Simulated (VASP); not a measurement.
# Si2Ni (C2/m) in VASP: single point with PBE

Aim: the single point of Si2Ni with PBE.

All numbers are computed with VASP 6.6.1; they aren't measurements. Logs are shortened: lines on timing, memory, paths and dates and some standing lists are left out, and cuts for length are marked.

## 1. The cell of the first run

Symmetry: C2/m, No. 12, monoclinic system. The conventional cell has a = 6.671 Å, b = 3.851 Å, c = 6.671 Å, α = 90.00°, β = 109.47°, γ = 90.00°. Si (site symmetry m) has 4 Ni at 2.33 to 2.37 Å and 6 Si at 2.67 to 2.85 Å within 3.1 Å. Within 3.1 Å of Si (site symmetry m) lie 4 Ni at 2.34 to 2.39 Å and 6 Si at 2.60 to 2.79 Å. Within 3.1 Å of Ni (site symmetry m) lie 8 Si at 2.33 to 2.39 Å.

## 2. Single point, PBE (atoms displaced along a vibrational mode)

Contents of INCAR:

```
PREC = Accurate ; ENCUT = 520
EDIFF = 1E-6 ; ISMEAR = 0
SIGMA = 0.15 ; LREAL = F
LASPH = T ; NELM = 80
ALGO = Fast ; ISIF = 2
LWAVE = F ; LCHARG = F
GGA = PE ; ISYM = 0
NBANDS = 27 ; KPAR = 4
```

Contents of KPOINTS:

```
regular mesh
0
Gamma
  12 12 14
```

Contents of POSCAR:

```
Si2Ni
1.0
    0.0000000000     -2.7234129054     -2.7234129054
   -2.7234129054      0.0000000000     -2.7234129054
    2.7234129054      2.7234129054     -5.4468258107
Si Ni
4 2
Direct
    0.1138203939      0.1473575171      0.6250016951
    0.6361796061      0.6026424829      0.1249983049
    0.3861796061      0.3526424829      0.8749983049
    0.8638203939      0.8973575171      0.3750016951
    0.4842601880      0.5314796938      0.4999999302
    1.0157398120     -0.0314796938      0.0000000698
```

Potentials or basis: VASP PAW PBE potentials, release 64 (Si, Ni).

Launch:

```bash
> cat potpaw_PBE.64/Si/POTCAR potpaw_PBE.64/Ni/POTCAR > POTCAR
> mpirun -np 4 vasp_std > vasp.out
```

OUTCAR:

```text
PREC = Accurate
   ENCUT = 520
   EDIFF = 1E-6
   ISMEAR = 0
   LREAL = F
   LASPH = T
   NELM = 80
   ISIF = 2
   GGA = PE
   ISYM = 0

 ion  position               nearest neighbor table
   1  0.114  0.147  0.625-   5 2.33   6 2.37   5 2.37   5 2.37   3 2.67   3 2.67   4 2.72   4 2.72
                             4 2.72   3 2.85
   2  0.636  0.603  0.125-   6 2.34   6 2.34   5 2.37   6 2.39   4 2.60   3 2.72   3 2.72   3 2.72
                             4 2.79   4 2.79
   3  0.386  0.353  0.875-   6 2.33   5 2.37   6 2.37   6 2.37   1 2.67   1 2.67   2 2.72   2 2.72
                             2 2.72   1 2.85
   4  0.864  0.897  0.375-   5 2.34   5 2.34   6 2.37   5 2.39   2 2.60   1 2.72   1 2.72   1 2.72
                             2 2.79   2 2.79
   5  0.484  0.531  0.500-   1 2.33   4 2.34   4 2.34   3 2.37   2 2.37   1 2.37   1 2.37   4 2.39

   6  0.016  0.969  0.000-   3 2.33   2 2.34   2 2.34   1 2.37   4 2.37   3 2.37   3 2.37   2 2.39

IMPORTANT INFORMATION: All symmetrisations will be switched off!
NOSYMM: (Re-)initialisation of all symmetry stuff for point group C_1.

----------------------------------------------------------------------------------------

                                     Primitive cell

  volume of cell :      80.7980

  direct lattice vectors                    reciprocal lattice vectors
     0.000000000 -2.723412905 -2.723412905     0.091796583 -0.275389750 -0.091796583
    -2.723412905  0.000000000 -2.723412905    -0.275389750  0.091796583 -0.091796583
     2.723412905  2.723412905 -5.446825811     0.091796583  0.091796583 -0.091796583

  length of vectors
     3.851487467  3.851487467  6.670971977     0.304454824  0.304454824  0.158996346

  position of ions in fractional coordinates (direct lattice)
     0.113820394  0.147357517  0.625001695
     0.636179606  0.602642483  0.124998305
     0.386179606  0.352642483  0.874998305
     0.863820394  0.897357517  0.375001695
     0.484260188  0.531479694  0.499999930
     0.015739812  0.968520306  0.000000070

  ion indices of the primitive-cell ions
   primitive index   ion index
                 1           1
                 2           2
                 3           3
                 4           4
                 5           5
                 6           6

----------------------------------------------------------------------------------------

 KPOINTS: regular mesh

Automatic generation of k-mesh.
 Grid dimensions read from file:
 generate k-points for:   12   12   14

 Generating k-lattice:

  Cartesian coordinates                     Fractional coordinates (reciprocal lattice)
     0.007649715 -0.022949146 -0.007649715     0.083333333  0.000000000  0.000000000
    -0.022949146  0.007649715 -0.007649715     0.000000000  0.083333333  0.000000000
     0.006556899  0.006556899 -0.006556899     0.000000000  0.000000000  0.071428571

  Length of vectors
     0.025371235  0.025371235  0.011356882

  Shift w.r.t. Gamma in fractional coordinates (k-lattice)
     0.000000000  0.000000000  0.000000000

 -----------------------------------------------------------------------------
|                                                                             |
|           W    W    AA    RRRRR   N    N  II  N    N   GGGG   !!!           |
|           W    W   A  A   R    R  NN   N  II  NN   N  G    G  !!!           |
|           W    W  A    A  R    R  N N  N  II  N N  N  G       !!!           |
|           W WW W  AAAAAA  RRRRR   N  N N  II  N  N N  G  GGG   !            |
|           WW  WW  A    A  R   R   N   NN  II  N   NN  G    G                |
|           W    W  A    A  R    R  N    N  II  N    N   GGGG   !!!           |
|                                                                             |
|     Your reciprocal lattice and k-lattice belong to different lattice       |
|     classes:                                                                |
|                                                                             |
|        The reciprocal lattice is rhombohedral (trigonal),                   |
|        whereas your k-lattice is base-centered monoclinic.                  |
|                                                                             |
|     Results are often still useful ...                                      |
|                                                                             |
 -----------------------------------------------------------------------------

 WARNING: IBZKPT: internal override: KBLOWUP is changed to .FALSE.
      ... skipping the blow-up phase ...

 Subroutine IBZKPT returns following result:
 ===========================================

 Found   1012 irreducible k-points:

 Following reciprocal coordinates:
            Coordinates               Weight
  0.000000  0.000000  0.000000      1.000000
  0.083333  0.000000  0.000000      2.000000
  0.166667  0.000000  0.000000      2.000000
  0.250000  0.000000 -0.000000      2.000000
  0.333333  0.000000  0.000000      2.000000
  0.416667  0.000000  0.000000      2.000000
[... 16 lines left out ...]
  0.250000  0.166667 -0.000000      2.000000
  0.333333  0.166667  0.000000      2.000000
 [... further k-points ...]
   k-points           NKPTS =   1012   k-points in BZ     NKDIM =   1012   number of bands    NBANDS=     27
   number of dos      NEDOS =    301   number of ions     NIONS =      6
   total plane-waves  NPLWV =  45000
   dimension x,y,z NGX =    30 NGY =   30 NGZ =   50
   dimension x,y,z NGXF=    60 NGYF=   60 NGZF=  100
   ions per type =               4   2
   NGX,Y,Z   is equivalent  to a cutoff of  12.95, 12.95, 12.46 a.u.
   NGXF,Y,Z  is equivalent  to a cutoff of  25.90, 25.90, 24.92 a.u.
 SYSTEM =  unknown system
   PREC   = accura    normal or accurate (medium, high low for compatibility)
   ISTART =      0    job   : 0-new  1-cont  2-samecut
   ICHARG =      2    charge: 1-file 2-atom 10-const
   ISPIN  =      1    spin polarized calculation?
   LNONCOLLINEAR =      F non collinear calculations
   LSORBIT =      F    spin-orbit coupling
   LASPH  =      T    aspherical Exc in radial PAW
   ENCUT  =  520.0 eV  38.22 Ry    6.18 a.u.   7.16  7.16 12.40*2*pi/ulx,y,z
   NELM   =     80;   NELMIN=  2; NELMDL= -5     # of ELM steps
   EDIFF  = 0.1E-05   stopping-criterion for ELM
   LREAL  =      F    real-space projection
   EDIFFG = 0.1E-04   stopping-criterion for IOM
   NSW    =      0    number of steps for IOM
   IBRION =     -1    ionic relax: 0-MD 1-quasi-New 2-CG
   NFREE  =      0    steps in history (QN), initial steepest desc. (CG)
   ISIF   =      2    stress and relaxation
   ISYM   =      0    0-nonsym 1-usesym 2-fastsym
   POTIM  = 0.5000    time-step for ionic-motion
   TEBEG  =    0.0;   TEEND  =   0.0 temperature during run
   PSTRESS=    0.0 pullay stress
   NELECT =      36.0000    total number of electrons
   NUPDOWN=      -1.0000    fix difference up-down
   EMIN   =  10.00;   EMAX   =-10.00  energy-range for DOS
   EFERMI =   0.00;   METHOD = LEGACY
   ISMEAR =     0;   SIGMA  =   0.15  broadening in eV -4-tet -1-fermi 0-gaus
   EFERMI_NEDOS =   21; number of points for ismear=-14 and -15
   IALGO  =     68    algorithm
   IMIX   =      4    mixing-type and parameters
     AMIX     =   0.40;   BMIX     =  1.00
     AMIX_MAG =   1.60;   BMIX_MAG =  1.00
  volume/ion in A,a.u.               =      13.47        90.88
  Fermi-wavevector in a.u.,A,eV,Ry     =   1.250380  2.362876 21.272046  1.563451
  Thomas-Fermi vector in A             =   2.384377
   LORBIT       =      0    0 simple, 1 ext, 2 COOP (PROOUT), +10 PAW based schemes
   GGA     = PE    functional components
   LHFCALC =     F    Hartree Fock is set to
   AEXX    =    0.0000 exact exchange contribution
   IVDW    =     0    specifies the selected vdW correction
   LEPSILON=     F    determine dielectric tensor
   LRPA    =     F    only Hartree local field effects (RPA)
 non-spin polarized calculation
 RMM-DIIS sequential band-by-band and
 Gauss-broadening in eV      SIGMA  =   0.15
  energy-cutoff  :      520.00
  volume of cell :       80.80
 maximum number of plane-waves:      2203
 NGX is ok and might be reduce to    30

 number of electron      35.9999983 magnetization

 Free energy of the ion-electron system (eV)
  ---------------------------------------------------
  ext. energy  EPLUGINS =         0.00000000
  ---------------------------------------------------
  free energy    TOTEN  =       -34.71279854 eV

  energy without entropy =      -34.69136409  energy(sigma->0) =      -34.70208132

 E-fermi :  10.0909     XC(G=0): -11.4848

 val. band max:       10.0902502230   @ k =   0.2500  -0.0833   0.0714
 cond. band min:      10.0911179159   @ k =  -0.1667   0.5000   0.2857
 fundamental gap:      0.0008676928
 Fermi energy:        10.0908754684

 k-point     1 :       0.0000    0.0000    0.0000
  band No.  band energies     occupation
      1      -3.5226      2.00000
      2      -0.3352      2.00000
      3       0.2359      2.00000
      4       5.0671      2.00000
      5       5.0756      2.00000
      6       5.0954      2.00000
[... 19 lines left out ...]
     26      13.0431      0.00000
     27      14.8158      0.00000

 k-point     2 :       0.0833    0.0000    0.0000
  band No.  band energies     occupation
      1      -3.4299      2.00000
      2      -0.2988      2.00000
      3       0.3532      2.00000
      4       4.8916      2.00000
      5       5.0875      2.00000
      6       5.1162      2.00000
[... 19 lines left out ...]
     26      13.7141      0.00000
     27      14.1007      0.00000

 k-point     3 :       0.1667    0.0000    0.0000
  band No.  band energies     occupation
      1      -3.1529      2.00000
      2      -0.1653      2.00000
      3       0.6654      2.00000
      4       4.4210      2.00000
      5       4.8209      2.00000
      6       5.1383      2.00000
[... 594 lines left out ...]
      1      -2.8285      2.00000
      2      -0.3743      2.00000
      3       1.3488      2.00000
      4       3.7968      2.00000
      5       4.6939      2.00000
      6       5.0860      2.00000
[... 19 lines left out ...]
     26      14.9766      0.00000
     27      15.3065      0.00000

 k-point    24 :       0.3333    0.1667    0.0000
  band No.  band energies     occupation
      1      -2.3595      2.00000
      2      -0.1294      2.00000
      3       1.6787      2.00000
      4       3.3010      2.00000
      5       4.1896      2.00000
      6       4.5104      2.00000
[... 19 lines left out ...]
     26      15.4377      0.00000
     27      16.2643      0.00000

 [... further k-points ...]
[... 5 lines left out ...]
  --------------------------------------------------------------------------------------
  -------------------------------------------------------------------------------------
  Total       -0.0976961     -0.0894596     -0.0976486     -0.0733542     -0.0305010      0.0717225
  in kB       -1.9372571     -1.7739331     -1.9363158     -1.4545718     -0.6048173      1.4222154
  external PRESSURE =      -1.8825020 kB  Pullay stress =       0.0000000 kB

 VOLUME and BASIS-vectors are now :
 -----------------------------------------------------------------------------
  energy-cutoff  :      520.00
  volume of cell :       80.80
      direct lattice vectors                 reciprocal lattice vectors
     0.000000000 -2.723412905 -2.723412905     0.091796583 -0.275389750 -0.091796583
    -2.723412905  0.000000000 -2.723412905    -0.275389750  0.091796583 -0.091796583
     2.723412905  2.723412905 -5.446825811     0.091796583  0.091796583 -0.091796583

 POSITION                                       TOTAL-FORCE (eV/Angst)
 -----------------------------------------------------------------------------------
      1.30082      1.39216     -4.11557         0.033538     -0.025877      0.024726
     -1.30082     -1.39216     -4.05467        -0.090755      0.030513     -0.031535
      1.42259      1.33126     -6.77808        -0.033501      0.025897     -0.024746
     -1.42259     -1.33126     -6.83898         0.090734     -0.030542      0.031564
     -0.08573      0.04287     -5.48969         0.170945     -0.084076      0.083686
     -2.63768     -0.04287     -2.68055        -0.170961      0.084085     -0.083694
 -----------------------------------------------------------------------------------
    total drift:                                0.000031     -0.000016      0.000016

  FREE ENERGIE OF THE ION-ELECTRON SYSTEM (eV)
  ---------------------------------------------------
  free  energy   TOTEN  =       -34.7127985446 eV

  energy  without entropy=      -34.6913640889  energy(sigma->0) =      -34.70208132
```

It took 16 min on 4 MPI ranks of Oxide Virtual Turin-like, shared host; peak memory 1.6 GiB.

What came out:

```
Free energy            : -34.7128 eV
Pressure               : -0.2 GPa
Largest force          : 0.208 eV/Å
Band gap on the k mesh : zero (bands 18 and 19 overlap by 2.13 eV)
```

Forces in eV/Å, atoms in the order of the input:
```
Si   0.034 -0.026  0.025
Si  -0.091  0.031 -0.032
Si  -0.034  0.026 -0.025
Si   0.091 -0.031  0.032
Ni   0.171 -0.084  0.084
Ni  -0.171  0.084 -0.084
```

Levels at points of the mesh, in eV from the Fermi level:
```
           k point  band 15  band 16  band 17  band 18  band 19  band 20  band 21  band 22
(0.00, 0.00, 0.00)    -1.34    -0.41     1.64     1.69     1.72     1.73     1.78     1.82
(0.50, 0.00, 0.00)    -2.57    -2.50    -2.36    -2.24     0.30     0.31     3.60     3.77
(0.00, 0.50, 0.00)    -2.60    -2.44    -2.40    -2.19     0.26     0.28     3.66     3.99
(0.50, 0.50, 0.00)    -3.15    -3.00    -1.41    -1.30    -0.39     1.49     1.78     1.82
(0.00, 0.00, 0.50)    -0.21    -0.13    -0.09    -0.01     1.09     1.11     2.19     2.23
(0.50, 0.00, 0.50)    -3.15    -3.00    -1.41    -1.30    -0.39     1.49     1.78     1.82
(0.00, 0.50, 0.50)    -3.11    -2.96    -1.36    -1.35    -0.41     1.38     1.80     1.81
(0.50, 0.50, 0.50)    -2.57    -2.50    -2.36    -2.24     0.30     0.31     3.60     3.77
```

Caveat: the cell differs from its parent crystal (atoms displaced along a vibrational mode). Spin polarisation is off, so any magnetic state and its effect on volume and gap are missing.
